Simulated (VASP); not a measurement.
# V (P6/mmm) in VASP: single point with r2SCAN

Aim: the single point of V with r2SCAN.

All numbers are computed with VASP 6.6.1; they aren't measurements. Logs are shortened: lines on timing, memory, paths and dates and some standing lists are left out, and cuts for length are marked.

### 1 The cell of the first run

It takes space group P6/mmm (No. 191, hexagonal). Conventional cell: a = 4.607 Å, b = 4.607 Å, c = 2.462 Å, α = 90.00°, β = 90.00°, γ = 120.00°. V (site symmetry 6/mmm) has 14 V at 2.46 to 2.93 Å within 3.3 Å. V (site symmetry -6m2) has 11 V at 2.46 to 2.93 Å within 3.3 Å.

This isn't the form of V at room conditions, which is bcc.

### 2 Single point, r2SCAN, collinear spin, ferromagnetic start (15.08 Å³/atom)

Input file POSCAR:

```
V
1.0
    4.6072180223      0.0000000000      0.0000000000
   -2.3036090111      3.9899678480      0.0000000000
    0.0000000000      0.0000000000      2.4618101113
V
3
Direct
    1.0000000000      0.0000000000      0.0000000000
    0.3333333333      0.6666666667      0.5000000000
    0.6666666667      0.3333333333      0.5000000000
```

Input file INCAR.step1:

```
  PREC = Accurate
  ENCUT = 520
  ISMEAR = -1
  SIGMA = 0.05
  LREAL = F
  LASPH = T
  NELM = 150
  ISPIN = 2
  MAGMOM = 1 1 1
  LMAXMIX = 4
  NBANDS = 30
  GGA = PE
  ALGO = Normal
  EDIFF = 1E-4
  LWAVE = T
  LCHARG = F
```

Input file INCAR.step2:

```
  PREC = Accurate
  ENCUT = 520
  EDIFF = 1E-7
  ISMEAR = -1
  SIGMA = 0.05
  LREAL = F
  LASPH = T
  NELM = 150
  ALGO = Normal
  ISIF = 2
  LWAVE = F
  LCHARG = F
  ISPIN = 2
  MAGMOM = 1 1 1
  LORBIT = 11
  LMAXMIX = 4
  METAGGA = R2SCAN
  LMIXTAU = T
  NBANDS = 30
  ISTART = 1
```

Input file KPOINTS:

```
regular mesh
0
Gamma
  11 11 17
```

Potentials or basis: VASP PAW PBE potentials, release 64 (V_sv).

Run with:

```
cat potpaw_PBE.64/V_sv/POTCAR > POTCAR
cp INCAR.step1 INCAR
mpirun -np 1 vasp_std > vasp.out
cp INCAR.step2 INCAR
mpirun -np 1 vasp_std > vasp.out
```

OUTCAR:

```text
PREC = Accurate
   ENCUT = 520
   EDIFF = 1E-7
   ISMEAR = -1
   LREAL = F
   LASPH = T
   NELM = 150
   ISIF = 2
   ISPIN = 2
   LORBIT = 11
   METAGGA = R2SCAN
   ISTART = 1

 ion  position               nearest neighbor table
   1  0.000  0.000  0.000-
   2  0.333  0.667  0.500-   3 2.66   3 2.66   3 2.66
   3  0.667  0.333  0.500-   2 2.66   2 2.66   2 2.66

  LATTYP: Found a hexagonal cell.
 ALAT       =     4.6072180223
 C/A-ratio  =     0.5343376631

  Lattice vectors:

 A1 = (   4.6072180223,   0.0000000000,   0.0000000000)
 A2 = (  -2.3036090111,   3.9899678480,   0.0000000000)
 A3 = (   0.0000000000,   0.0000000000,   2.4618101113)

Analysis of symmetry for initial positions (statically):
=====================================================================
 Subroutine PRICEL returns:
 Original cell was already a primitive cell.

 Routine SETGRP: Setting up the symmetry group for a
 hexagonal supercell.

 Subroutine GETGRP returns: Found 24 space group operations
 (whereof 24 operations were pure point group operations)
 out of a pool of 24 trial point group operations.

The static configuration has the point symmetry D_6h.

Analysis of symmetry for dynamics (positions and initial velocities):
=====================================================================
 Subroutine PRICEL returns:
 Original cell was already a primitive cell.

 Routine SETGRP: Setting up the symmetry group for a
 hexagonal supercell.

 Subroutine GETGRP returns: Found 24 space group operations
 (whereof 24 operations were pure point group operations)
 out of a pool of 24 trial point group operations.

The dynamic configuration has the point symmetry D_6h.

Analysis of structural, dynamic, and magnetic symmetry:
=====================================================================
 Subroutine PRICEL returns:
 Original cell was already a primitive cell.

 Routine SETGRP: Setting up the symmetry group for a
 hexagonal supercell.

 Subroutine GETGRP returns: Found 24 space group operations
 (whereof 24 operations were pure point group operations)
 out of a pool of 24 trial point group operations.

The overall configuration has the point symmetry D_6h.

 Subroutine INISYM returns: Found 24 space group operations
 (whereof 24 operations are pure point group operations),
 and found     1 'primitive' translations

----------------------------------------------------------------------------------------

                                     Primitive cell

  volume of cell :      45.2546

[... 115 lines left out ...]
   METAGGA = R2SCAN    functional components
   LHFCALC =     F    Hartree Fock is set to
   AEXX    =    0.0000 exact exchange contribution
   IVDW    =     0    specifies the selected vdW correction
   LEPSILON=     F    determine dielectric tensor
   LRPA    =     F    only Hartree local field effects (RPA)
 spin polarized calculation
  energy-cutoff  :      520.00
  volume of cell :       45.25
 maximum number of plane-waves:      1275
 NGX is ok and might be reduce to    36

 number of electron      38.9999996 magnetization      -0.0002331

 number of electron      38.9999996 magnetization       0.0002177

 Free energy of the ion-electron system (eV)
  ---------------------------------------------------
  ext. energy  EPLUGINS =         0.00000000
  ---------------------------------------------------
  free energy    TOTEN  =       -41.79400767 eV

  energy without entropy =      -41.76156914  energy(sigma->0) =      -41.77778840

 E-fermi :   8.5299     XC(G=0): -13.3615

 val. band max:        8.5297109166   @ k =   0.2727   0.0909   0.4118
 cond. band min:       8.5312296197   @ k =   0.1818   0.0909   0.4706
 fundamental gap:      0.0015187031
 Fermi energy:         8.5298955873

 spin component 1

 k-point     1 :       0.0000    0.0000    0.0000
  band No.  band energies     occupation
      1     -58.1814      1.00000
      2     -58.0914      1.00000
      3     -58.0448      1.00000
      4     -30.9882      1.00000
      5     -30.9882      1.00000
      6     -30.9209      1.00000
[... 781 lines left out ...]
     29      12.9156      0.00000
     30      13.1076      0.00000

 [... further k-points ...]

 spin component 2

 k-point     1 :       0.0000    0.0000    0.0000
  band No.  band energies     occupation
      1     -58.1813      1.00000
      2     -58.0912      1.00000
      3     -58.0448      1.00000
      4     -30.9882      1.00000
      5     -30.9882      1.00000
      6     -30.9207      1.00000
[... 781 lines left out ...]
     29      12.9157      0.00000
     30      13.1076      0.00000

 [... further k-points ...]

------------------------ aborting loop because EDIFF is reached ----------------------------------------

  FORCE on cell =-STRESS in cart. coord.  units (eV):
  Direction    XX          YY          ZZ          XY          YZ          ZX
  --------------------------------------------------------------------------------------
  -------------------------------------------------------------------------------------
  Total       -4.6998700     -4.6998700     -4.7000043     -0.0000000      0.0000000      0.0000000
  in kB     -166.3924899   -166.3924899   -166.3972438     -0.0000000      0.0000000      0.0000000
  external PRESSURE =    -166.3940745 kB  Pullay stress =       0.0000000 kB

 VOLUME and BASIS-vectors are now :
 -----------------------------------------------------------------------------
  energy-cutoff  :      520.00
  volume of cell :       45.25
      direct lattice vectors                 reciprocal lattice vectors
     4.607218022  0.000000000  0.000000000     0.217050722  0.125314293  0.000000000
    -2.303609011  3.989967848  0.000000000     0.000000000  0.250628586  0.000000000
     0.000000000  0.000000000  2.461810111     0.000000000  0.000000000  0.406205172

 POSITION                                       TOTAL-FORCE (eV/Angst)
 -----------------------------------------------------------------------------------
      0.00000      0.00000      0.00000        -0.000000      0.000000     -0.000000
     -0.00000      2.65998      1.23091        -0.000000     -0.000000      0.000000
      2.30361      1.32999      1.23091         0.000000      0.000000     -0.000000
 -----------------------------------------------------------------------------------
    total drift:                                0.000000      0.000000     -0.000000

  FREE ENERGIE OF THE ION-ELECTRON SYSTEM (eV)
  ---------------------------------------------------
  free  energy   TOTEN  =       -41.7940076661 eV

  energy  without entropy=      -41.7615691430  energy(sigma->0) =      -41.77778840

 total charge

# of ion       s       p       d       tot
------------------------------------------
    1        2.303   6.212   2.919  11.434
    2        2.310   6.196   2.988  11.494
    3        2.310   6.196   2.988  11.494
--------------------------------------------------
tot          6.923  18.603   8.894  34.421

 magnetization (x)

# of ion       s       p       d       tot
------------------------------------------
    1        0.000   0.000   0.000   0.000
    2       -0.000  -0.000  -0.000  -0.000
    3       -0.000  -0.000  -0.000  -0.000
--------------------------------------------------
tot          0.000   0.000   0.000   0.000
```

OSZICAR.step1:

```text
N       E                     dE             d eps       ncg     rms          rms(c)
DAV:   1     0.514298372882E+03    0.51430E+03   -0.22287E+04 17304   0.149E+03
DAV:   2    -0.121244162550E+02   -0.52642E+03   -0.51367E+03 17616   0.502E+02
DAV:   3    -0.300033763248E+02   -0.17879E+02   -0.17343E+02 19612   0.109E+02
DAV:   4    -0.302563366909E+02   -0.25296E+00   -0.25212E+00 17780   0.128E+01
DAV:   5    -0.302592247729E+02   -0.28881E-02   -0.28880E-02 18752   0.147E+00    0.281E+01
DAV:   6    -0.264420090771E+02    0.38172E+01   -0.19215E+01 17568   0.351E+01    0.379E+00
DAV:   7    -0.272784563813E+02   -0.83645E+00   -0.50453E+00 20860   0.156E+01    0.108E+01
DAV:   8    -0.264122308053E+02    0.86623E+00   -0.46790E+00 20980   0.102E+01    0.204E+00
DAV:   9    -0.264006265305E+02    0.11604E-01   -0.56430E-02 17574   0.200E+00    0.118E+00
DAV:  10    -0.263943727069E+02    0.62538E-02   -0.10130E-02 20684   0.814E-01    0.258E-01
DAV:  11    -0.263946958803E+02   -0.32317E-03   -0.11300E-03 16420   0.321E-01    0.734E-02
DAV:  12    -0.263947416901E+02   -0.45810E-04   -0.15072E-04  9332   0.105E-01
   1 F= -.26394742E+02 E0= -.26376286E+02  d E =-.369108E-01  mag=    -0.0010
```

Wall time 31 min (1 thread of Oxide Virtual Turin-like, shared host); peak memory 0.34 GiB.

What came out:

* Free energy: -41.7940 eV
* Pressure: -16.6 GPa
* Net moment: 0.00 μB per cell
* Valence electrons inside the program's atomic spheres: V 11.43, 11.49 (each value once)

Caveat: the cell stands under tension; the moments typed at the start vanished in this run; the PAW data sets were made with another functional, which shifts forces and pressure a little.
